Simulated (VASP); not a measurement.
A run of VASP 6.6.1:

File INCAR:

```
SYSTEM = SnHSeS
  PREC = Accurate
  ENCUT = 400
  EDIFF = 1E-6
  ISMEAR = 0
  SIGMA = 0.05
  LREAL = .FALSE.
  LASPH = .TRUE.
  NELM = 200
  ALGO = Normal
  ISIF = 2
  LWAVE = .FALSE.
  LCHARG = .TRUE.
  ISPIN = 2
  MAGMOM = 0 0 0 1
  LORBIT = 11
  LDIPOL = .TRUE.
  IDIPOL = 3
  DIPOL = 0.5 0.5 0.319
  GGA = PE
  IVDW = 12
  LELF = .TRUE.
  LVHAR = .TRUE.
  LVACPOTAV = .TRUE.
  NBANDS = 26
  GGA_COMPAT = .FALSE.
  NELMDL = -8
```

The input KPOINTS:

```
Automatic mesh
0
G
  9 9 1
  0 0 0
```

File POSCAR:

```
SnHSeS
1.0
    3.6702597540      0.0000000000      0.0000000000
   -1.8351298770      3.1785381854      0.0000000000
    0.0000000000      0.0000000000     20.3330043968
Sn S Se H
1 1 1 1
Direct
    0.0000000000      0.0000000000      0.2826327887
    0.3333333333      0.6666666667      0.3606453947
    0.3333333333      0.6666666667      0.1967244939
    0.5555555556      0.4444444444      0.4349088912
```

Potentials or basis: VASP PAW PBE potentials, release 64 (Sn_d, S, Se, H).

Command:

```sh
$ cat potpaw_PBE.64/Sn_d/POTCAR potpaw_PBE.64/S/POTCAR potpaw_PBE.64/Se/POTCAR potpaw_PBE.64/H/POTCAR > POTCAR
$ mpirun -np 1 vasp_std > vasp.out
```

Hardware: 1 thread of Oxide Virtual Turin-like Processor, on a shared host.

How long does it take, and how much memory?

It took 18 min on 1 thread of Oxide Virtual Turin-like Processor, with other jobs on the host, peak memory 0.43 GiB. Counts: scf iterations 61, k points 25.
